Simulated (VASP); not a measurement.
# BP (F-43m) in VASP: single point with PBE

Aim: the single point of BP with PBE.

All numbers are computed with VASP 6.6.1; they aren't measurements. Logs are shortened: lines on timing, memory, paths and dates and some standing lists are left out, and cuts for length are marked.

**1. The cell of the first run**

The structure is cubic, space group F-43m (No. 216). Conventional cell: a = 4.537 Å, b = 4.537 Å, c = 4.537 Å, α = 90.00°, β = 90.00°, γ = 90.00°. Within 2.6 Å of B (site symmetry -43m) lie 4 P at 1.96 Å. Within 2.6 Å of P (site symmetry -43m) lie 4 B at 1.96 Å.

**2. Single point, PBE**

The input, INCAR:

```
PREC = Accurate
ENCUT = 500
EDIFF = 1E-6
ISMEAR = 0
SIGMA = 0.01
LREAL = False
LASPH = True
NELM = 120
ALGO = Normal
ISIF = 2
LWAVE = False
LCHARG = True
GGA = PE
LELF = True
LVHAR = True
NBANDS = 11
GGA_COMPAT = False
```

The input, KPOINTS:

```
Automatic mesh
0
Gamma
  8 8 8
```

The input, POSCAR:

```
BP
1.0
    0.0000000000      2.2683154746      2.2683154746
    2.2683154746      0.0000000000      2.2683154746
    2.2683154746      2.2683154746      0.0000000000
B P
1 1
Direct
    0.0000000000      0.0000000000      0.0000000000
    0.2500000000      0.2500000000      0.2500000000
```

Potentials or basis: VASP PAW PBE potentials, release 64 (B, P).

The run is started by

```sh
> cat potpaw_PBE.64/B/POTCAR potpaw_PBE.64/P/POTCAR > POTCAR
> mpirun -np 1 vasp_std > vasp.out
```

OUTCAR:

```text
PREC = Accurate
   ENCUT = 500
   EDIFF = 1E-6
   ISMEAR = 0
   LREAL = False
   LASPH = True
   NELM = 120
   ISIF = 2
   GGA = PE

 ion  position               nearest neighbor table
   1  0.000  0.000  0.000-   2 1.96   2 1.96   2 1.96   2 1.96
   2  0.250  0.250  0.250-   1 1.96   1 1.96   1 1.96   1 1.96

  LATTYP: Found a face centered cubic cell.
 ALAT       =     4.5366309492

  Lattice vectors:

 A1 = (   0.0000000000,   2.2683154746,   2.2683154746)
 A2 = (   2.2683154746,   0.0000000000,   2.2683154746)
 A3 = (   2.2683154746,   2.2683154746,   0.0000000000)

Analysis of symmetry for initial positions (statically):
=====================================================================
 Subroutine PRICEL returns:
 Original cell was already a primitive cell.

 Routine SETGRP: Setting up the symmetry group for a
 face centered cubic supercell.

 Subroutine GETGRP returns: Found 24 space group operations
 (whereof 24 operations were pure point group operations)
 out of a pool of 48 trial point group operations.

The static configuration has the point symmetry T_d .

Analysis of symmetry for dynamics (positions and initial velocities):
=====================================================================
 Subroutine PRICEL returns:
 Original cell was already a primitive cell.

 Routine SETGRP: Setting up the symmetry group for a
 face centered cubic supercell.

 Subroutine GETGRP returns: Found 24 space group operations
 (whereof 24 operations were pure point group operations)
 out of a pool of 48 trial point group operations.

The dynamic configuration has the point symmetry T_d .

 Subroutine INISYM returns: Found 24 space group operations
 (whereof 24 operations are pure point group operations),
 and found     1 'primitive' translations

----------------------------------------------------------------------------------------

                                     Primitive cell

  volume of cell :      23.3421

  direct lattice vectors                    reciprocal lattice vectors
     0.000000000  2.268315475  2.268315475    -0.220427893  0.220427893  0.220427893
     2.268315475  0.000000000  2.268315475     0.220427893 -0.220427893  0.220427893
     2.268315475  2.268315475  0.000000000     0.220427893  0.220427893 -0.220427893

  length of vectors
     3.207882508  3.207882508  3.207882508     0.381792310  0.381792310  0.381792310

  position of ions in fractional coordinates (direct lattice)
     0.000000000  0.000000000  0.000000000
[... 85 lines left out ...]
   ISYM   =      2    0-nonsym 1-usesym 2-fastsym
   POTIM  = 0.5000    time-step for ionic-motion
   TEBEG  =    0.0;   TEEND  =   0.0 temperature during run
   PSTRESS=    0.0 pullay stress
   NELECT =       8.0000    total number of electrons
   NUPDOWN=      -1.0000    fix difference up-down
   EMIN   =  10.00;   EMAX   =-10.00  energy-range for DOS
   EFERMI =   0.00;   METHOD = LEGACY
   ISMEAR =     0;   SIGMA  =   0.01  broadening in eV -4-tet -1-fermi 0-gaus
   EFERMI_NEDOS =   21; number of points for ismear=-14 and -15
   IALGO  =     38    algorithm
   IMIX   =      4    mixing-type and parameters
     AMIX     =   0.40;   BMIX     =  1.00
     AMIX_MAG =   1.60;   BMIX_MAG =  1.00
  volume/ion in A,a.u.               =      11.67        78.76
  Fermi-wavevector in a.u.,A,eV,Ry     =   1.145666  2.164995 17.858336  1.312551
  Thomas-Fermi vector in A             =   2.282354
   LORBIT       =      0    0 simple, 1 ext, 2 COOP (PROOUT), +10 PAW based schemes
   GGA     = PE    functional components
   LHFCALC =     F    Hartree Fock is set to
   AEXX    =    0.0000 exact exchange contribution
   IVDW    =     0    specifies the selected vdW correction
   LEPSILON=     F    determine dielectric tensor
   LRPA    =     F    only Hartree local field effects (RPA)
 non-spin polarized calculation
 Gauss-broadening in eV      SIGMA  =   0.01
  energy-cutoff  :      500.00
  volume of cell :       23.34
 maximum number of plane-waves:       609
   NGX = 11   NGY = 11   NGZ = 11

 number of electron       8.0000000 magnetization

 Free energy of the ion-electron system (eV)
  ---------------------------------------------------
  ext. energy  EPLUGINS =         0.00000000
  ---------------------------------------------------
  free energy    TOTEN  =       -12.92813906 eV

  energy without entropy =      -12.92813906  energy(sigma->0) =      -12.92813906

 E-fermi :   7.5851     XC(G=0): -10.9107

 val. band max:        7.4445464986   @ k =   0.0000   0.0000   0.0000
 cond. band min:       8.7124775268   @ k =   0.3750   0.3750   0.0000
 fundamental gap:      1.2679310282
 Fermi energy:         7.5850633472

 k-point     1 :       0.0000    0.0000    0.0000
  band No.  band energies     occupation
      1      -8.0243      2.00000
      2       7.4445      2.00000
      3       7.4445      2.00000
      4       7.4445      2.00000
      5      10.8462      0.00000
      6      10.8462      0.00000
      7      10.8462      0.00000
      8      14.8327      0.00000
      9      18.9631      0.00000
     10      19.5752      0.00000
     11      19.5752      0.00000
[... 309 lines left out ...]
 k-point    24 :      -0.3750    0.2500    0.1250
  band No.  band energies     occupation
      1      -4.0379      2.00000
      2      -1.0095      2.00000
      3       2.9148      2.00000
      4       4.3260      2.00000
      5      11.6365      0.00000
      6      12.6462      0.00000
      7      15.7595      0.00000
      8      17.2399      0.00000
      9      17.9030      0.00000
     10      21.8706      0.00000
     11      24.3034      0.00000

 [... further k-points ...]

------------------------ aborting loop because EDIFF is reached ----------------------------------------

  FORCE on cell =-STRESS in cart. coord.  units (eV):
  Direction    XX          YY          ZZ          XY          YZ          ZX
  --------------------------------------------------------------------------------------
  -------------------------------------------------------------------------------------
  Total        0.1550324      0.1550324      0.1550324     -0.0000000     -0.0000000     -0.0000000
  in kB       10.6412527     10.6412527     10.6412527     -0.0000000     -0.0000000     -0.0000000
  external PRESSURE =      10.6412527 kB  Pullay stress =       0.0000000 kB

 VOLUME and BASIS-vectors are now :
 -----------------------------------------------------------------------------
  energy-cutoff  :      500.00
  volume of cell :       23.34
      direct lattice vectors                 reciprocal lattice vectors
     0.000000000  2.268315475  2.268315475    -0.220427893  0.220427893  0.220427893
     2.268315475  0.000000000  2.268315475     0.220427893 -0.220427893  0.220427893
     2.268315475  2.268315475  0.000000000     0.220427893  0.220427893 -0.220427893

 POSITION                                       TOTAL-FORCE (eV/Angst)
 -----------------------------------------------------------------------------------
      0.00000      0.00000      0.00000        -0.000000     -0.000000     -0.000000
      1.13416      1.13416      1.13416         0.000000      0.000000      0.000000
 -----------------------------------------------------------------------------------
    total drift:                                0.000000      0.000000      0.000000

  FREE ENERGIE OF THE ION-ELECTRON SYSTEM (eV)
  ---------------------------------------------------
  free  energy   TOTEN  =       -12.9281390637 eV

  energy  without entropy=      -12.9281390637  energy(sigma->0) =      -12.92813906
```

Run time: 6.7 s. Hardware: 1 thread of Intel Xeon (Emerald Rapids), shared host; peak memory 0.13 GiB.

Results:

```yaml
Free_energy: -12.9281 eV
Pressure: 1.1 GPa
Band_gap_on_the_k_mesh: 1.27 eV (least direct gap 3.40 eV)
```

Levels at points of the mesh, in eV from the valence-band top:
| k point | band 2 | band 3 | band 4 | band 5 | band 6 | band 7 |
| --- | --- | --- | --- | --- | --- | --- |
| (0.00, 0.00, 0.00) | 0.00 | 0.00 | 0.00 | 3.40 | 3.40 | 3.40 |
| (0.50, 0.00, 0.00) | -9.04 | -1.76 | -1.76 | 3.79 | 4.71 | 4.71 |
| (0.50, 0.50, 0.00) | -8.59 | -4.12 | -4.12 | 1.33 | 1.66 | 12.13 |
